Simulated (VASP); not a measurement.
Here is a VASP 6.6.1 calculation.

File POSCAR:

```
BaHfO3
1.0
    4.1770587702      0.0000000000      0.0000000000
    0.0000000000      4.1770587702      0.0000000000
    0.0000000000      0.0000000000      4.1770587702
Ba Hf O
1 1 3
Direct
    0.0000000000      0.0000000000      0.0000000000
    0.5000000000      0.5000000000      0.5000000000
    0.5000000000      0.5000000000      0.0000000000
    0.5000000000      0.0000000000      0.5000000000
    0.0000000000      0.5000000000      0.5000000000
```

The input INCAR.step1:

```
PREC     = Accurate       # precision mode
ENCUT    = 660            # plane-wave cutoff, eV
ISMEAR   = 0              # smearing method
SIGMA    = 0.01           # smearing width, eV
LREAL    = False          # projectors in reciprocal space
LASPH    = True           # aspherical terms in the spheres
NELM     = 120            # most SCF steps
NBANDS   = 27             # bands
GGA      = PE             # functional
ALGO     = Normal         # electronic algorithm
EDIFF    = 1E-5           # SCF threshold, eV
LWAVE    = True           # write WAVECAR
LCHARG   = False          # write CHGCAR
GGA_COMPAT= False
```

File INCAR.step2:

```
PREC     = Accurate       # precision mode
ENCUT    = 660            # plane-wave cutoff, eV
EDIFF    = 1E-6           # SCF threshold, eV
ISMEAR   = 0              # smearing method
SIGMA    = 0.01           # smearing width, eV
LREAL    = False          # projectors in reciprocal space
LASPH    = True           # aspherical terms in the spheres
NELM     = 120            # most SCF steps
ALGO     = Normal         # electronic algorithm
ISIF     = 2              # what is computed and relaxed
LWAVE    = False          # write WAVECAR
LCHARG   = False          # write CHGCAR
METAGGA  = R2SCAN         # meta-GGA
LMIXTAU  = True         
NBANDS   = 27             # bands
ISTART   = 1            
GGA_COMPAT= False
```

File KPOINTS:

```
regular mesh
0
Gamma
  6 6 6
```

Potentials or basis: VASP PAW PBE potentials, release 64 (Ba_sv, Hf_pv, O).

Run with:

```console
$ cat potpaw_PBE.64/Ba_sv/POTCAR potpaw_PBE.64/Hf_pv/POTCAR potpaw_PBE.64/O/POTCAR > POTCAR
$ cp INCAR.step1 INCAR
$ mpirun -np 1 vasp_std > vasp.out
$ cp INCAR.step2 INCAR
$ mpirun -np 1 vasp_std > vasp.out
```

Task: Estimate the band gap on the k mesh.

Result: 4.11 eV (least direct gap 4.35 eV).

Task: Predict the pressure.

Result: -0.9 GPa.

Caveat: the PAW data sets were made with another functional, which shifts forces and pressure a little; spin-orbit coupling is left out, which moves the levels of the heavy elements. A k mesh can miss the band edges.

Timing: the r2SCAN single point behind this (5 atoms in its input) took 2.5 min on one MPI rank of Intel Xeon 8481C. The host was shared, so the time is rough.
